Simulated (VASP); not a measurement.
# Pt4WSe2 (an interface model) in VASP: single point with PBEsol+D4

Aim: the single point of Pt4WSe2 (an interface model) with PBEsol+D4.

All numbers are computed with VASP 6.6.1; they aren't measurements. Logs are shortened: lines on timing, memory, paths and dates and some standing lists are left out, and cuts for length are marked.

## (1) The cell of the first run

The cell holds layers of an interface, 21 atoms: a = 5.513 Å, b = 5.513 Å, c = 24.762 Å, α = 90.00°, β = 90.00°, γ = 120.00°.

## (2) Single point, PBEsol+D4

INCAR

```
SYSTEM = Pt4WSe2
  PREC = Accurate
  ENCUT = 400
  EDIFF = 1E-6
  ISMEAR = 1
  SIGMA = 0.1
  LREAL = .False.
  LASPH = .True.
  NELM = 120
  ALGO = Normal
  ISIF = 2
  LWAVE = .False.
  LCHARG = .False.
  LDIPOL = .True.
  IDIPOL = 3
  DIPOL = 0.5 0.5 0.487
  GGA = PS
  IVDW = 13
  NBANDS = 115
  GGA_COMPAT = .False.
  NELMDL = -8
```

KPOINTS

```
Automatic mesh
0
Gamma
  6 6 1
  0 0 0
```

POSCAR

```
Pt4WSe2
1.0
    5.5134491055      0.0000000000      0.0000000000
   -2.7567245528      4.7747869878      0.0000000000
    0.0000000000      0.0000000000     24.7616863595
Pt Se W
12 6 3
Direct
    0.0000000000      0.0000000000      0.2826948011
    1.0000000000      0.5000000000      0.2826948011
    0.5000000000      1.0000000000      0.2826948011
    0.5000000000      0.5000000000      0.2826948011
    0.3344149687      0.1659084098      0.3745492210
    0.3314934410      0.6655850313      0.3745492210
    0.8333333333      0.1666666667      0.3736243702
    0.8340915902      0.6685065590      0.3745492210
    0.6689280999      0.3357996045      0.4657686243
    0.6642003955      0.8331284954      0.4657686243
    0.1668715046      0.3310719001      0.4657686243
    0.1666666667      0.8333333333      0.4694789118
    0.8333333333      0.1666666667      0.5657204190
    0.5000000000      0.5000000000      0.5660152623
    0.1666666667      0.8333333333      0.5679871911
    0.8333333333      0.1666666667      0.7052138256
    0.5000000000      0.5000000000      0.7051613479
    0.1666666667      0.8333333333      0.7042852691
    0.1665219425      0.4968678577      0.6359666968
    0.8303459152      0.8334780575      0.6359666968
    0.5031321423      0.1696540848      0.6359666968
```

Potentials or basis: VASP PAW PBE potentials, release 64 (Pt, Se, W_sv).

The run is started by

```console
$ cat potpaw_PBE.64/Pt/POTCAR potpaw_PBE.64/Se/POTCAR potpaw_PBE.64/W_sv/POTCAR > POTCAR
$ mpirun -np 1 vasp_std > vasp.out
```

OUTCAR:

```text
SYSTEM = Pt4WSe2
   PREC = Accurate
   ENCUT = 400
   EDIFF = 1E-6
   ISMEAR = 1
   LREAL = .False.
   LASPH = .True.
   NELM = 120
   ISIF = 2
   GGA = PS
   IVDW = 13
   NELMDL = -8

 ion  position               nearest neighbor table
   1  0.000  0.000  0.283-   4 2.76   4 2.76   2 2.76   2 2.76   3 2.76   3 2.76   7 2.76   8 2.77
                             5 2.78
   2  0.000  0.500  0.283-   3 2.76   3 2.76   1 2.76   1 2.76   4 2.76   4 2.76   7 2.76   6 2.77
                             8 2.78
   3  0.500  0.000  0.283-   2 2.76   2 2.76   4 2.76   4 2.76   1 2.76   1 2.76   7 2.76   5 2.77
                             6 2.78
   4  0.500  0.500  0.283-   1 2.76   1 2.76   3 2.76   3 2.76   2 2.76   2 2.76   5 2.78   8 2.78
                             6 2.78
   5  0.334  0.166  0.375-   7 2.75   8 2.75   6 2.75  11 2.76   8 2.76   6 2.76   7 2.76   9 2.77
                             3 2.77   4 2.78   1 2.78  12 2.84
   6  0.331  0.666  0.375-   7 2.75   5 2.75   8 2.75  10 2.76   5 2.76   8 2.76   7 2.76  11 2.77
                             2 2.77   4 2.78   3 2.78  12 2.84
   7  0.833  0.167  0.374-   6 2.75   8 2.75   5 2.75   2 2.76   3 2.76   1 2.76   6 2.76   8 2.76
                             5 2.76   9 2.78  10 2.78  11 2.78
   8  0.834  0.669  0.375-   7 2.75   5 2.75   6 2.75   9 2.76   5 2.76   6 2.76   7 2.76  10 2.77
                             1 2.77   4 2.78   2 2.78  12 2.84
   9  0.669  0.336  0.466-  12 2.75  10 2.76  11 2.76  10 2.76  11 2.76   8 2.76   5 2.77  12 2.77
                             7 2.78  13 2.94  14 2.95
  10  0.664  0.833  0.466-  12 2.75  11 2.76   9 2.76  11 2.76   9 2.76   6 2.76   8 2.77  12 2.77
                             7 2.78  13 2.94  14 2.95
  11  0.167  0.331  0.466-  12 2.75  10 2.76   9 2.76  10 2.76   9 2.76   5 2.76   6 2.77  12 2.77
                             7 2.78  13 2.94  14 2.95
  12  0.167  0.833  0.469-  15 2.44  10 2.75   9 2.75  11 2.75  11 2.77   9 2.77  10 2.77   6 2.84
                             5 2.84   8 2.84
  13  0.833  0.167  0.566-  21 2.52  19 2.52  20 2.52   9 2.94  10 2.94  11 2.94
  14  0.500  0.500  0.566-  20 2.52  21 2.52  19 2.52  10 2.95  11 2.95   9 2.95
  15  0.167  0.833  0.568-  12 2.44  19 2.50  21 2.50  20 2.50
  16  0.833  0.167  0.705-  21 2.51  19 2.51  20 2.51
  17  0.500  0.500  0.705-  20 2.51  21 2.51  19 2.51
  18  0.167  0.833  0.704-  19 2.51  21 2.51  20 2.51
  19  0.167  0.497  0.636-  15 2.50  17 2.51  16 2.51  18 2.51  14 2.52  13 2.52  20 3.17  21 3.17
                            20 3.17  21 3.17  21 3.21  20 3.21
  20  0.830  0.833  0.636-  15 2.50  17 2.51  16 2.51  18 2.51  14 2.52  13 2.52  19 3.17  21 3.17
                            21 3.17  19 3.17  21 3.21  19 3.21
  21  0.503  0.170  0.636-  15 2.50  17 2.51  16 2.51  18 2.51  14 2.52  13 2.52  19 3.17  20 3.17
                            20 3.17  19 3.17  19 3.21  20 3.21

  LATTYP: Found a hexagonal cell.
 ALAT       =     5.5134491055
 C/A-ratio  =     4.4911426379

  Lattice vectors:

 A1 = (   5.5134491055,   0.0000000000,   0.0000000000)
 A2 = (  -2.7567245528,   4.7747869878,   0.0000000000)
 A3 = (   0.0000000000,   0.0000000000,  24.7616863595)

Analysis of symmetry for initial positions (statically):
=====================================================================
 Subroutine PRICEL returns:
 Original cell was already a primitive cell.

 Routine SETGRP: Setting up the symmetry group for a
 hexagonal supercell.

 Subroutine GETGRP returns: Found  3 space group operations
 (whereof  1 operations were pure point group operations)
 out of a pool of 24 trial point group operations.

The static configuration has the point symmetry C_1 .
 The point group associated with its full space group is C_3 .

Analysis of symmetry for dynamics (positions and initial velocities):
=====================================================================
 Subroutine PRICEL returns:
 Original cell was already a primitive cell.

 Routine SETGRP: Setting up the symmetry group for a
 hexagonal supercell.

 Subroutine GETGRP returns: Found  3 space group operations
 (whereof  1 operations were pure point group operations)
 out of a pool of 24 trial point group operations.

The dynamic configuration has the point symmetry C_1 .
 The point group associated with its full space group is C_3 .

 Subroutine INISYM returns: Found  3 space group operations
 (whereof  1 operations are pure point group operations),
 and found     1 'primitive' translations

----------------------------------------------------------------------------------------

                                     Primitive cell

  volume of cell :     651.8649

  direct lattice vectors                    reciprocal lattice vectors
[... 74 lines left out ...]

 Subroutine IBZKPT returns following result:
 ===========================================

 Found      8 irreducible k-points:

 Following reciprocal coordinates:
            Coordinates               Weight
  0.000000  0.000000  0.000000      1.000000
  0.166667 -0.000000  0.000000      6.000000
  0.333333  0.000000  0.000000      6.000000
  0.500000  0.000000  0.000000      3.000000
  0.166667  0.166667  0.000000      6.000000
  0.333333  0.166667  0.000000      6.000000
 -0.333333  0.500000  0.000000      6.000000
  0.333333  0.333333  0.000000      2.000000
   k-points           NKPTS =      8   k-points in BZ     NKDIM =      8   number of bands    NBANDS=    115
   number of dos      NEDOS =    301   number of ions     NIONS =     21
   total plane-waves  NPLWV = 209952
   dimension x,y,z NGX =    36 NGY =   36 NGZ =  162
   dimension x,y,z NGXF=    72 NGYF=   72 NGZF=  324
   ions per type =              12   6   3
   NGX,Y,Z   is equivalent  to a cutoff of  10.86, 10.86, 10.88 a.u.
   NGXF,Y,Z  is equivalent  to a cutoff of  21.71, 21.71, 21.75 a.u.
 SYSTEM =  Pt4WSe2
   PREC   = accura    normal or accurate (medium, high low for compatibility)
   ISTART =      0    job   : 0-new  1-cont  2-samecut
   ICHARG =      2    charge: 1-file 2-atom 10-const
   ISPIN  =      1    spin polarized calculation?
   LNONCOLLINEAR =      F non collinear calculations
   LSORBIT =      F    spin-orbit coupling
   LASPH  =      T    aspherical Exc in radial PAW
   ENCUT  =  400.0 eV  29.40 Ry    5.42 a.u.   8.99  8.99 40.38*2*pi/ulx,y,z
   NELM   =    120;   NELMIN=  2; NELMDL= -8     # of ELM steps
   EDIFF  = 0.1E-05   stopping-criterion for ELM
   LREAL  =      F    real-space projection
   EDIFFG = 0.1E-04   stopping-criterion for IOM
   NSW    =      0    number of steps for IOM
   IBRION =     -1    ionic relax: 0-MD 1-quasi-New 2-CG
   NFREE  =      0    steps in history (QN), initial steepest desc. (CG)
   ISIF   =      2    stress and relaxation
   ISYM   =      2    0-nonsym 1-usesym 2-fastsym
   POTIM  = 0.5000    time-step for ionic-motion
   TEBEG  =    0.0;   TEEND  =   0.0 temperature during run
   PSTRESS=    0.0 pullay stress
   NELECT =     198.0000    total number of electrons
   NUPDOWN=      -1.0000    fix difference up-down
   EMIN   =  10.00;   EMAX   =-10.00  energy-range for DOS
   EFERMI =   0.00;   METHOD = LEGACY
   ISMEAR =     1;   SIGMA  =   0.10  broadening in eV -4-tet -1-fermi 0-gaus
   EFERMI_NEDOS =   21; number of points for ismear=-14 and -15
   IALGO  =     38    algorithm
   IMIX   =      4    mixing-type and parameters
     AMIX     =   0.40;   BMIX     =  1.00
     AMIX_MAG =   1.60;   BMIX_MAG =  1.00
  volume/ion in A,a.u.               =      31.04       209.48
  Fermi-wavevector in a.u.,A,eV,Ry     =   1.100468  2.079583 16.477057  1.211030
  Thomas-Fermi vector in A             =   2.236879
   LORBIT       =      0    0 simple, 1 ext, 2 COOP (PROOUT), +10 PAW based schemes
   GGA     = PS    functional components
   LHFCALC =     F    Hartree Fock is set to
   AEXX    =    0.0000 exact exchange contribution
   IVDW    =    13    specifies the selected vdW correction
   LEPSILON=     F    determine dielectric tensor
   LRPA    =     F    only Hartree local field effects (RPA)
 non-spin polarized calculation
 Methfessel and Paxton  Order N= 1 SIGMA  =   0.10
  energy-cutoff  :      400.00
  volume of cell :      651.86
 maximum number of plane-waves:     11889
   NGX = 17   NGY = 17   NGZ = 81

 dipolmoment           0.000000      0.000000      0.038763 electrons x Angstroem

 number of electron     198.0000017 magnetization

 dipolmoment           0.000000      0.000000     -0.190456 electrons x Angstroem

 Free energy of the ion-electron system (eV)
  ---------------------------------------------------
  ext. energy  EPLUGINS =         0.00000000
  ---------------------------------------------------
  free energy    TOTEN  =      -147.97747349 eV

  energy without entropy =     -147.95556469  energy(sigma->0) =     -147.97017056

 E-fermi :   2.4387     XC(G=0):  -7.2721

 val. band max:        2.4371020902   @ k =   0.5000   0.0000   0.0000
 cond. band min:       2.4406361700   @ k =   0.0000   0.0000   0.0000
 fundamental gap:      0.0035340798
 Fermi energy:         2.4386835162

 k-point     1 :       0.0000    0.0000    0.0000
  band No.  band energies     occupation
      1     -71.8419      2.00000
      2     -71.8229      2.00000
      3     -71.8229      2.00000
      4     -36.1941      2.00000
      5     -36.1841      2.00000
      6     -36.1549      2.00000
[... 901 lines left out ...]
    110       4.5467      0.00000
    111       4.5521      0.00000
 [bands above 111 left out]

------------------------ aborting loop because EDIFF is reached ----------------------------------------

 vacuum level on the upper side and lower side of the slab       (xc-potential included)        -0.836         0.453

  DFT-D4 for vdW energy calculation

  Edisp (eV):   -6.73565

  FORCE on cell =-STRESS in cart. coord.  units (eV):
  Direction    XX          YY          ZZ          XY          YZ          ZX
  --------------------------------------------------------------------------------------
  -------------------------------------------------------------------------------------
  Total     -10.83192   -10.83192     0.10063     0.00000     0.00000     0.00000
  in kB     -26.62309   -26.62309     0.24733     0.00000     0.00000     0.00000
  external pressure =      -17.67 kB  Pullay stress =        0.00 kB

 VOLUME and BASIS-vectors are now :
 -----------------------------------------------------------------------------
  energy-cutoff  :      400.00
  volume of cell :      651.86
      direct lattice vectors                 reciprocal lattice vectors
     5.513449106  0.000000000  0.000000000     0.181374668  0.104716713  0.000000000
    -2.756724553  4.774786988  0.000000000     0.000000000  0.209433427  0.000000000
     0.000000000  0.000000000 24.761686360     0.000000000  0.000000000  0.040384972

 POSITION                                       TOTAL-FORCE (eV/Angst)
 -----------------------------------------------------------------------------------
      0.00000      0.00000      7.00000         0.021378      0.009251      0.086437
     -1.37836      2.38739      7.00000        -0.018701      0.013889      0.086437
      2.75672      0.00000      7.00000        -0.002678     -0.023140      0.086437
      1.37836      2.38739      7.00000         0.000000      0.000000     -0.209479
      1.38642      0.79218      9.27447        -0.004678     -0.009807      0.010397
     -0.00716      3.17803      9.27447        -0.006154      0.008955      0.010397
[... 13 lines left out ...]
      2.28040      3.97968     15.74761         0.000096      0.000371     -0.015405
      2.30630      0.81006     15.74761         0.000273     -0.000268     -0.015405
 -----------------------------------------------------------------------------------
    total drift:                                0.000004      0.000006     -0.000353

  FREE ENERGIE OF THE ION-ELECTRON SYSTEM (eV)
  ---------------------------------------------------
  free  energy   TOTEN  =      -154.7131276952 eV

  energy  without entropy=     -154.6912188970  energy(sigma->0) =     -154.70582476

 vacuum level on the upper side and lower side of the slab         6.884         8.206
```

Run time: 45 min. Hardware: 1 thread of Oxide Virtual Turin-like, shared host; peak memory 0.62 GiB.

Results:

| Item | Value |
| --- | --- |
| Free energy | -154.7131 eV |
| Largest force | 0.209 eV/Å |
| Band gap on the k mesh | zero (bands 99 and 100 overlap by 0.80 eV) |
| Dispersion energy per atom | -0.321 eV |

Forces on the atoms (eV/Å):
```
Pt   0.021  0.009  0.086
Pt  -0.019  0.014  0.086
Pt  -0.003 -0.023  0.086
Pt   0.000  0.000 -0.209
Pt  -0.005 -0.010  0.010
Pt  -0.006  0.009  0.010
Pt   0.000  0.000 -0.001
Pt   0.011  0.001  0.010
Pt  -0.008 -0.005 -0.017
Pt   0.008 -0.005 -0.017
Pt   0.000  0.010 -0.017
Pt   0.000  0.000 -0.047
Se   0.000  0.000 -0.060
Se   0.000  0.000 -0.065
Se   0.000  0.000 -0.023
Se   0.000  0.000  0.070
Se   0.000  0.000  0.070
Se   0.000  0.000  0.071
W    0.000  0.000 -0.015
W    0.000  0.000 -0.015
W    0.000  0.000 -0.015
```

Caveat: the PAW data sets were made with another functional, which shifts forces and pressure a little; spin-orbit coupling is left out, which moves the levels of the heavy elements.
